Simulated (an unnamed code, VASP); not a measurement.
**Cu in VASP and in the unnamed code**

POSCAR

```
Cu
1.0
    1.2423612020     -4.0543660062      0.0000000000
    1.2423612020      4.0543660062      0.0000000000
    0.0000000000      0.0000000000      2.5240469776
Cu
2
Direct
    0.8661333500      0.1338666500      0.7500000000
    0.1338666500      0.8661333500      0.2500000000
```

File INCAR.step1:

```
ALGO     = Normal         # electronic algorithm
EDIFF    = 1E-5           # SCF threshold, eV
ENCUT    = 520            # plane-wave cutoff, eV
GGA      = PE             # functional
ISIF     = 2              # what is computed and relaxed
ISMEAR   = -1             # smearing method
KPAR     = 2            
LASPH    = T              # aspherical terms in the spheres
LCHARG   = F              # write CHGCAR
LREAL    = F              # projectors in reciprocal space
LWAVE    = T              # write WAVECAR
NBANDS   = 18             # bands
NELM     = 60             # most SCF steps
PREC     = Accurate       # precision mode
SIGMA    = 0.05           # smearing width, eV
```

INCAR.step2

```
AEXX     = 0.25           # exact-exchange fraction
ALGO     = Normal         # electronic algorithm
EDIFF    = 1E-6           # SCF threshold, eV
ENCUT    = 520            # plane-wave cutoff, eV
GGA      = PE             # functional
ISIF     = 2              # what is computed and relaxed
ISMEAR   = -1             # smearing method
ISTART   = 1            
KPAR     = 2            
LASPH    = T              # aspherical terms in the spheres
LCHARG   = F              # write CHGCAR
LHFCALC  = T              # exact exchange
LREAL    = F              # projectors in reciprocal space
LWAVE    = F              # write WAVECAR
NBANDS   = 18             # bands
NELM     = 60             # most SCF steps
PREC     = Accurate       # precision mode
PRECFOCK = Normal       
SIGMA    = 0.05           # smearing width, eV
```

The input KPOINTS:

```
k-points
0
Gamma
  6 6 6
```

File input.yaml:

```yaml
crystal:
  lattice:
    - [1.242361202, -4.0543660062, 0.0]
    - [1.242361202, 4.0543660062, 0.0]
    - [0.0, 0.0, 2.5240469776]
  atoms:
    - { symbol: Cu, position: [0.86613335, 0.13386665, 0.75] }
    - { symbol: Cu, position: [0.13386665, 0.86613335, 0.25] }
hamiltonian:
  xc: pbe0
  pseudopotentials: { kind: paw }
kpoints:
  mp_grid: { grid: [6, 6, 6] }
scf:
  occupations: { method: fermi_dirac, width: 0.05 }
output:
  forces: true
  stress: true
  eigenvalues: true
```

Alike in both runs: task single point; functional PBE0; k mesh 6 × 6 × 6; occupations fermi-dirac, width 0.05 eV; no spin polarisation.

```csv
,VASP,unnamed code
version,VASP 6.6.1,unnamed code
potentials or method,"VASP PAW PBE potentials, release 64 (Cu)",unnamed-code PAW
plane-wave cutoff (eV),520,420
valence electrons in the cell,22,38
```

|  | VASP | unnamed code | unnamed code less VASP |
| --- | --- | --- | --- |
| gap on the k mesh at the Fermi level (eV) | none | none | - |
| pressure (GPa) | -1.5 | -1.5 | -0.03 |
| traceless stress, the component that is largest in VASP (GPa) | -2.73 | -2.75 | -0.027 |
| rms of the force components (eV/Å) | 0.003 | 0.005 | +0.0021 |

Atom by atom the forces differ by 0.002 eV/Å (rms over components). A gap of «none» marks a metal or a gap that the smearing closes. With one functional, cell and mesh, what is left measures potentials, basis and numerics. VASP's potentials hold 22 valence electrons a cell and the unnamed code's 38, so a difference there can come from the potentials and not from the codes.

The k mesh is coarse, so the values compare programs but aren't converged.

Time and hardware:

|  | VASP | unnamed code |
| --- | --- | --- |
| wall time | not given | 31 s |
| run on | 2 cores (one MPI rank each) | 2 threads |
| processor | Intel Xeon Platinum 8375C (Ice Lake) | AMD EPYC 7R13 (Zen 3) |
| GPUs | none | 1 NVIDIA H100 GPU |
| launch command | `mpirun -np 2 vasp_std > vasp.out` | not recorded |

Each time is that of a single run on a shared host, so it is rough. A run may also have computed things that aren't shown. The unnamed code was a development build.
